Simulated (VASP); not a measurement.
# CaO (R-3m) in VASP: single point with r2SCAN

Aim: the single point of CaO with r2SCAN.

All numbers are computed with VASP 6.6.1; they aren't measurements. Logs are shortened: lines on timing, memory, paths and dates and some standing lists are left out, and cuts for length are marked.

### 1 The cell of the first run

It takes space group R-3m (No. 166, trigonal). The conventional cell has a = 4.036 Å, b = 4.036 Å, c = 5.309 Å, α = 90.00°, β = 90.00°, γ = 120.00°. Ca (site symmetry -3m) has 8 O at 2.49 to 2.65 Å and 6 Ca at 2.93 Å within 3.3 Å. Within 3.3 Å of O (site symmetry -3m) lie 8 Ca at 2.49 to 2.65 Å and 6 O at 2.93 Å.

### 2 Single point, r2SCAN (epitaxial 111 strain -1.7%)

Contents of POSCAR:

```
CaO
1.0
    2.9240994032      0.0705353117      0.0705353117
    0.0705353117      2.9240994032      0.0705353117
    0.0705353117      0.0705353117      2.9240994032
Ca O
1 1
Direct
    0.0000000000      0.0000000000      0.0000000000
    0.5000000000      0.5000000000      0.5000000000
```

Contents of INCAR.step1:

```
SYSTEM = CaO
PREC = Accurate
ENCUT = 1480
ISMEAR = 0
SIGMA = 0.01
LREAL = .FALSE.
LASPH = .TRUE.
NELM = 120
NBANDS = 15
GGA = PE
ALGO = Normal
EDIFF = 1E-5
LWAVE = .TRUE.
LCHARG = .FALSE.
GGA_COMPAT = .FALSE.
```

Contents of INCAR.step2:

```
SYSTEM = CaO
PREC = Accurate
ENCUT = 1480
EDIFF = 1E-6
ISMEAR = 0
SIGMA = 0.01
LREAL = .FALSE.
LASPH = .TRUE.
NELM = 120
ALGO = Normal
ISIF = 2
LWAVE = .FALSE.
LCHARG = .FALSE.
METAGGA = R2SCAN
LMIXTAU = .TRUE.
NBANDS = 15
ISTART = 1
GGA_COMPAT = .FALSE.
```

Contents of KPOINTS:

```
Automatic mesh
0
G
  8 8 8
  0 0 0
```

Potentials or basis: VASP PAW PBE potentials, release 64 (Ca_sv, O_h).

Launch:

```
> cat potpaw_PBE.64/Ca_sv/POTCAR potpaw_PBE.64/O_h/POTCAR > POTCAR
> cp INCAR.step1 INCAR
> mpirun -np 1 vasp_std > vasp.out
> cp INCAR.step2 INCAR
> mpirun -np 1 vasp_std > vasp.out
```

OUTCAR:

```text
SYSTEM = CaO
   PREC = Accurate
   ENCUT = 1480
   EDIFF = 1E-6
   ISMEAR = 0
   LREAL = .FALSE.
   LASPH = .TRUE.
   NELM = 120
   ISIF = 2
   METAGGA = R2SCAN
   ISTART = 1

 ion  position               nearest neighbor table
   1  0.000  0.000  0.000-
   2  0.500  0.500  0.500-

  LATTYP: Found a trigonal (rhomboedric) cell.
 ALAT       =     2.9258003657
 COS(alpha) =     0.0487692460

  Lattice vectors:

 A1 = (   2.9240994032,   0.0705353117,   0.0705353117)
 A2 = (   0.0705353117,   2.9240994032,   0.0705353117)
 A3 = (   0.0705353117,   0.0705353117,   2.9240994032)

Analysis of symmetry for initial positions (statically):
=====================================================================
 Subroutine PRICEL returns:
 Original cell was already a primitive cell.

 Routine SETGRP: Setting up the symmetry group for a
 trigonal (rhombohedral) supercell.

 Subroutine GETGRP returns: Found 12 space group operations
 (whereof 12 operations were pure point group operations)
 out of a pool of 12 trial point group operations.

The static configuration has the point symmetry D_3d.

Analysis of symmetry for dynamics (positions and initial velocities):
=====================================================================
 Subroutine PRICEL returns:
 Original cell was already a primitive cell.

 Routine SETGRP: Setting up the symmetry group for a
 trigonal (rhombohedral) supercell.

 Subroutine GETGRP returns: Found 12 space group operations
 (whereof 12 operations were pure point group operations)
 out of a pool of 12 trial point group operations.

The dynamic configuration has the point symmetry D_3d.

 Subroutine INISYM returns: Found 12 space group operations
 (whereof 12 operations are pure point group operations),
 and found     1 'primitive' translations

----------------------------------------------------------------------------------------

                                     Primitive cell

  volume of cell :      24.9592

  direct lattice vectors                    reciprocal lattice vectors
     2.924099403  0.070535312  0.070535312     0.342374691 -0.008064258 -0.008064258
     0.070535312  2.924099403  0.070535312    -0.008064258  0.342374691 -0.008064258
     0.070535312  0.070535312  2.924099403    -0.008064258 -0.008064258  0.342374691

  length of vectors
     2.925800366  2.925800366  2.925800366     0.342564583  0.342564583  0.342564583

  position of ions in fractional coordinates (direct lattice)
     0.000000000  0.000000000  0.000000000
     0.500000000  0.500000000  0.500000000

  ion indices of the primitive-cell ions
   primitive index   ion index
                 1           1
                 2           2

----------------------------------------------------------------------------------------

 KPOINTS: Automatic mesh

Automatic generation of k-mesh.
 Grid dimensions read from file:
 generate k-points for:    8    8    8

 Generating k-lattice:

  Cartesian coordinates                     Fractional coordinates (reciprocal lattice)
     0.042796836 -0.001008032 -0.001008032     0.125000000  0.000000000  0.000000000
    -0.001008032  0.042796836 -0.001008032     0.000000000  0.125000000  0.000000000
    -0.001008032 -0.001008032  0.042796836     0.000000000  0.000000000  0.125000000

  Length of vectors
     0.042820573  0.042820573  0.042820573

  Shift w.r.t. Gamma in fractional coordinates (k-lattice)
     0.000000000  0.000000000  0.000000000

 Subroutine IBZKPT returns following result:
 ===========================================

 Found     65 irreducible k-points:

 Following reciprocal coordinates:
            Coordinates               Weight
  0.000000  0.000000  0.000000      1.000000
  0.125000  0.000000  0.000000      6.000000
  0.250000  0.000000  0.000000      6.000000
  0.375000  0.000000  0.000000      6.000000
  0.500000  0.000000  0.000000      3.000000
  0.125000  0.125000  0.000000      6.000000
[... 16 lines left out ...]
  0.250000  0.125000  0.125000      6.000000
  0.375000  0.125000  0.125000      6.000000
 [... further k-points ...]
   k-points           NKPTS =     65   k-points in BZ     NKDIM =     65   number of bands    NBANDS=     15
   number of dos      NEDOS =    301   number of ions     NIONS =      2
   total plane-waves  NPLWV =  64000
   dimension x,y,z NGX =    40 NGY =   40 NGZ =   40
   dimension x,y,z NGXF=    80 NGYF=   80 NGZF=   80
   ions per type =               1   1
   NGX,Y,Z   is equivalent  to a cutoff of  22.73, 22.73, 22.73 a.u.
   NGXF,Y,Z  is equivalent  to a cutoff of  45.46, 45.46, 45.46 a.u.
 SYSTEM =  CaO
   PREC   = accura    normal or accurate (medium, high low for compatibility)
   ISTART =      1    job   : 0-new  1-cont  2-samecut
   ICHARG =      0    charge: 1-file 2-atom 10-const
   ISPIN  =      1    spin polarized calculation?
   LNONCOLLINEAR =      F non collinear calculations
   LSORBIT =      F    spin-orbit coupling
   LASPH  =      T    aspherical Exc in radial PAW
   ENCUT  = 1480.0 eV 108.78 Ry   10.43 a.u.   9.18  9.18  9.18*2*pi/ulx,y,z
   NELM   =    120;   NELMIN=  2; NELMDL=  0     # of ELM steps
   EDIFF  = 0.1E-05   stopping-criterion for ELM
   LREAL  =      F    real-space projection
   EDIFFG = 0.1E-04   stopping-criterion for IOM
   NSW    =      0    number of steps for IOM
   IBRION =     -1    ionic relax: 0-MD 1-quasi-New 2-CG
   NFREE  =      0    steps in history (QN), initial steepest desc. (CG)
   ISIF   =      2    stress and relaxation
   ISYM   =      2    0-nonsym 1-usesym 2-fastsym
   POTIM  = 0.5000    time-step for ionic-motion
   TEBEG  =    0.0;   TEEND  =   0.0 temperature during run
   PSTRESS=    0.0 pullay stress
   NELECT =      16.0000    total number of electrons
   NUPDOWN=      -1.0000    fix difference up-down
   EMIN   =  10.00;   EMAX   =-10.00  energy-range for DOS
   EFERMI =   0.00;   METHOD = LEGACY
   ISMEAR =     0;   SIGMA  =   0.01  broadening in eV -4-tet -1-fermi 0-gaus
   EFERMI_NEDOS =   21; number of points for ismear=-14 and -15
   IALGO  =     38    algorithm
   IMIX   =      4    mixing-type and parameters
     AMIX     =   0.40;   BMIX     =  1.00
     AMIX_MAG =   1.60;   BMIX_MAG =  1.00
  volume/ion in A,a.u.               =      12.48        84.22
  Fermi-wavevector in a.u.,A,eV,Ry     =   1.411578  2.667496 27.110322  1.992552
  Thomas-Fermi vector in A             =   2.533415
   LORBIT       =      0    0 simple, 1 ext, 2 COOP (PROOUT), +10 PAW based schemes
   METAGGA = R2SCAN    functional components
   LHFCALC =     F    Hartree Fock is set to
   AEXX    =    0.0000 exact exchange contribution
   IVDW    =     0    specifies the selected vdW correction
   LEPSILON=     F    determine dielectric tensor
   LRPA    =     F    only Hartree local field effects (RPA)
 non-spin polarized calculation
 Gauss-broadening in eV      SIGMA  =   0.01
  energy-cutoff  :     1480.00
  volume of cell :       24.96
 maximum number of plane-waves:      3264
 NGX is ok and might be reduce to    40

 number of electron      16.0000000 magnetization

 Free energy of the ion-electron system (eV)
  ---------------------------------------------------
  ext. energy  EPLUGINS =         0.00000000
  ---------------------------------------------------
  free energy    TOTEN  =       -18.52722108 eV

  energy without entropy =      -18.52722108  energy(sigma->0) =      -18.52722108

 E-fermi :   4.1042     XC(G=0): -11.7852

 val. band max:        4.0476585752   @ k =   0.5000   0.5000   0.0000
 cond. band min:       7.4008778911   @ k =   0.0000   0.0000   0.0000
 fundamental gap:      3.3532193159
 Fermi energy:         4.1042488067

 k-point     1 :       0.0000    0.0000    0.0000
  band No.  band energies     occupation
      1     -36.7619      2.00000
      2     -16.3731      2.00000
      3     -16.3683      2.00000
      4     -16.3683      2.00000
      5     -13.2897      2.00000
      6       3.7207      2.00000
      7       3.7207      2.00000
      8       3.8127      2.00000
      9       7.4009      0.00000
     10       7.4009      0.00000
     11       9.8580      0.00000
     12      12.9575      0.00000
     13      12.9575      0.00000
     14      13.1868      0.00000
     15      24.1869      0.00000

 k-point     2 :       0.1250    0.0000    0.0000
  band No.  band energies     occupation
      1     -36.7395      2.00000
      2     -16.6340      2.00000
      3     -16.3569      2.00000
      4     -16.3504      2.00000
      5     -13.0746      2.00000
      6       3.0384      2.00000
      7       3.6237      2.00000
      8       3.7389      2.00000
      9       7.5314      0.00000
     10       8.0647      0.00000
     11      10.4778      0.00000
     12      12.9584      0.00000
     13      12.9647      0.00000
     14      13.1332      0.00000
     15      23.2716      0.00000

 k-point     3 :       0.2500    0.0000    0.0000
  band No.  band energies     occupation
      1     -36.6850      2.00000
      2     -17.1792      2.00000
      3     -16.3212      2.00000
      4     -16.3066      2.00000
      5     -12.6317      2.00000
      6       1.7511      2.00000
      7       3.3909      2.00000
      8       3.6257      2.00000
      9       7.8690      0.00000
     10       9.5640      0.00000
     11      11.7646      0.00000
     12      12.8557      0.00000
     13      12.9841      0.00000
     14      13.2532      0.00000
     15      21.5015      0.00000
[... 343 lines left out ...]
 k-point    23 :       0.2500    0.1250    0.1250
  band No.  band energies     occupation
      1     -36.6453      2.00000
      2     -17.0728      2.00000
      3     -16.4872      2.00000
      4     -16.4246      2.00000
      5     -12.6146      2.00000
      6       1.9838      2.00000
      7       2.9896      2.00000
      8       3.3441      2.00000
      9       8.4995      0.00000
     10       9.7169      0.00000
     11      11.6441      0.00000
     12      12.6813      0.00000
     13      12.7658      0.00000
     14      13.1588      0.00000
     15      22.5311      0.00000

 k-point    24 :       0.3750    0.1250    0.1250
  band No.  band energies     occupation
      1     -36.5910      2.00000
      2     -17.5069      2.00000
      3     -16.4331      2.00000
      4     -16.3772      2.00000
      5     -12.3400      2.00000
      6       1.0685      2.00000
      7       2.7599      2.00000
      8       3.4913      2.00000
      9       8.7549      0.00000
     10      10.9453      0.00000
     11      11.3601      0.00000
     12      12.7501      0.00000
     13      12.8677      0.00000
     14      14.6600      0.00000
     15      20.3901      0.00000

 [... further k-points ...]

------------------------ aborting loop because EDIFF is reached ----------------------------------------

  FORCE on cell =-STRESS in cart. coord.  units (eV):
  Direction    XX          YY          ZZ          XY          YZ          ZX
  --------------------------------------------------------------------------------------
  -------------------------------------------------------------------------------------
  Total       -0.1145856     -0.1145856     -0.1145856      0.1178790      0.1178790      0.1178790
  in kB       -7.3554758     -7.3554758     -7.3554758      7.5668832      7.5668832      7.5668832
  external PRESSURE =      -7.3554758 kB  Pullay stress =       0.0000000 kB

 VOLUME and BASIS-vectors are now :
 -----------------------------------------------------------------------------
  energy-cutoff  :     1480.00
  volume of cell :       24.96
      direct lattice vectors                 reciprocal lattice vectors
     2.924099403  0.070535312  0.070535312     0.342374691 -0.008064258 -0.008064258
     0.070535312  2.924099403  0.070535312    -0.008064258  0.342374691 -0.008064258
     0.070535312  0.070535312  2.924099403    -0.008064258 -0.008064258  0.342374691

 POSITION                                       TOTAL-FORCE (eV/Angst)
 -----------------------------------------------------------------------------------
      0.00000      0.00000      0.00000         0.000000     -0.000000      0.000000
      1.53259      1.53259      1.53259        -0.000000      0.000000      0.000000
 -----------------------------------------------------------------------------------
    total drift:                               -0.000000      0.000000     -0.000000

  FREE ENERGIE OF THE ION-ELECTRON SYSTEM (eV)
  ---------------------------------------------------
  free  energy   TOTEN  =       -18.5272210826 eV

  energy  without entropy=      -18.5272210826  energy(sigma->0) =      -18.52722108
```

Run time: 5.9 min. Hardware: 1 thread of AMD EPYC 7R13 (Zen 3), shared host; peak memory 0.31 GiB.

What came out:

| Item | Value |
| --- | --- |
| Free energy | -18.5272 eV |
| Pressure | -0.7 GPa |
| Band gap on the k mesh | 3.35 eV (least direct gap 3.59 eV) |

Stress tensor (GPa, compression positive):
```
-0.74  0.76  0.76
 0.76 -0.74  0.76
 0.76  0.76 -0.74
```

Levels at points of the mesh, in eV from the valence-band top:
| k point | band 5 | band 6 | band 7 | band 8 | band 9 | band 10 | band 11 | band 12 |
| --- | --- | --- | --- | --- | --- | --- | --- | --- |
| (0.00, 0.00, 0.00) | -17.34 | -0.33 | -0.33 | -0.23 | 3.35 | 3.35 | 5.81 | 8.91 |
| (0.50, 0.00, 0.00) | -16.14 | -3.71 | -0.98 | -0.59 | 4.37 | 7.52 | 8.57 | 9.03 |
| (0.50, 0.50, 0.00) | -16.69 | -2.20 | -2.00 | 0.00 | 4.38 | 5.36 | 7.21 | 7.26 |
| (0.50, 0.50, 0.50) | -16.16 | -3.41 | -3.32 | -3.32 | 8.05 | 8.79 | 8.79 | 10.47 |

Caveat: the cell differs from its parent crystal (epitaxial 111 strain -1.7%); the structure was generated, so it needn't be the stable form of CaO; the PAW data sets were made with another functional, which shifts forces and pressure a little. A k mesh can miss the band edges.
